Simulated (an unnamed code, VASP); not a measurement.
## ZrH6: VASP beside the unnamed code

The input INCAR:

```
PREC = Accurate ; ENCUT = 600
EDIFF = 1E-6 ; ISMEAR = 0
SIGMA = 0.1 ; LREAL = F
LASPH = T ; NELM = 80
ALGO = Fast ; ISIF = 3
LWAVE = F ; LCHARG = F
GGA = PE ; IBRION = 2
NSW = 100 ; EDIFFG = -0.01
```

Contents of KPOINTS:

```
Automatic mesh
0
Gamma
  12 12 12
```

POSCAR

```
ZrH6
1.0
    2.4229735513      1.3989044321      4.4407264008
   -2.4229735513      1.3989044321      4.4407264008
    0.0000000000     -2.7978088642      4.4407264008
Zr H
2 12
Direct
    0.5000000000      0.5000000000      0.5000000000
    0.0000000000      0.0000000000      0.0000000000
    0.9455115078      0.5375626738      0.3530563361
    0.3530563361      0.9455115078      0.5375626738
    0.5375626738      0.3530563361      0.9455115078
    0.1469436639      0.9624373262      0.5544884922
    0.9624373262      0.5544884922      0.1469436639
    0.5544884922      0.1469436639      0.9624373262
    0.0544884922      0.4624373262      0.6469436639
    0.6469436639      0.0544884922      0.4624373262
    0.4624373262      0.6469436639      0.0544884922
    0.8530563361      0.0375626738      0.4455115078
    0.0375626738      0.4455115078      0.8530563361
    0.4455115078      0.8530563361      0.0375626738
```

Input for the unnamed code:

```yaml
crystal:
  lattice:
    - [2.4229735513, 1.3989044321, 4.4407264008]
    - [-2.4229735513, 1.3989044321, 4.4407264008]
    - [0.0, -2.7978088642, 4.4407264008]
  atoms:
    - { symbol: Zr, position: [0.5, 0.5, 0.5] }
    - { symbol: Zr, position: [0.0, 0.0, 0.0] }
    - { symbol: H, position: [0.9455115078, 0.5375626738, 0.3530563361] }
    - { symbol: H, position: [0.3530563361, 0.9455115078, 0.5375626738] }
    - { symbol: H, position: [0.5375626738, 0.3530563361, 0.9455115078] }
    - { symbol: H, position: [0.1469436639, 0.9624373262, 0.5544884922] }
    - { symbol: H, position: [0.9624373262, 0.5544884922, 0.1469436639] }
    - { symbol: H, position: [0.5544884922, 0.1469436639, 0.9624373262] }
    - { symbol: H, position: [0.0544884922, 0.4624373262, 0.6469436639] }
    - { symbol: H, position: [0.6469436639, 0.0544884922, 0.4624373262] }
    - { symbol: H, position: [0.4624373262, 0.6469436639, 0.0544884922] }
    - { symbol: H, position: [0.8530563361, 0.0375626738, 0.4455115078] }
    - { symbol: H, position: [0.0375626738, 0.4455115078, 0.8530563361] }
    - { symbol: H, position: [0.4455115078, 0.8530563361, 0.0375626738] }
basis:
  ecutwfc: 420
kpoints:
  mp_grid: { grid: [12, 12, 12] }
hamiltonian:
  xc: pbe
scf:
  occupations: { method: gaussian, width: 0.1 }
output:
  forces: true
  stress: true
  eigenvalues: true
  write_density: true
  write_potential: true
  elf: true
  volumetric_format: npy
relax:
  adjacent_minimum: "off"
  f_tol: 0.01
  max_steps: 80
  cell: { stress_tol: 0.05 }
```

Alike in both runs: task relaxation of cell and atoms; functional PBE; k mesh 12 × 12 × 12; occupations gaussian, width 0.1 eV; no spin polarisation.

|  | VASP | unnamed code |
| --- | --- | --- |
| version | VASP 6.6.1 | unnamed code |
| potentials or method | VASP PAW PBE potentials, release 64 (Zr_sv, H) | scalar-relativistic, plane waves, PAW |
| plane-wave cutoff (eV) | 600 | 420 |
| valence electrons in the cell | 36 | 36 |

VASP gave:

```
gap on the k mesh at the Fermi level, each at its own relaxed structure (eV)  : none
relaxed volume (Å³/atom)                                                      : 6.44
relaxed length of the cell vector where the two differ most in proportion (Å) : 5.245
```

Question: Estimate the unnamed code's values.

Answer: gap on the k mesh at the Fermi level, each at its own relaxed structure (eV): none; relaxed volume (Å³/atom): 6.42; relaxed length of the cell vector where the two differ most in proportion (Å): 5.278.

A gap of «none» marks a metal or a gap that the smearing closes.

Time and hardware:

|  | VASP | unnamed code |
| --- | --- | --- |
| wall time | not given | 168 s |
| run on | 1 core | 1 thread |
| processor | virtual AMD Turin | Intel Xeon Platinum 8259CL (Skylake/Cascade Lake) |
| launch command | `mpirun -np 1 vasp_std > vasp.out` | `dft run input.yaml --threads 1 --pin off --max-ram 2560MiB --backend cpu --events-out ev --progress --plain --runs-dir out` |

Each time is that of a single run on a shared host, so it is rough. The unnamed code's time covers its whole relaxation, of 6 steps. The unnamed code was a development build. These times show the scale of the cost.
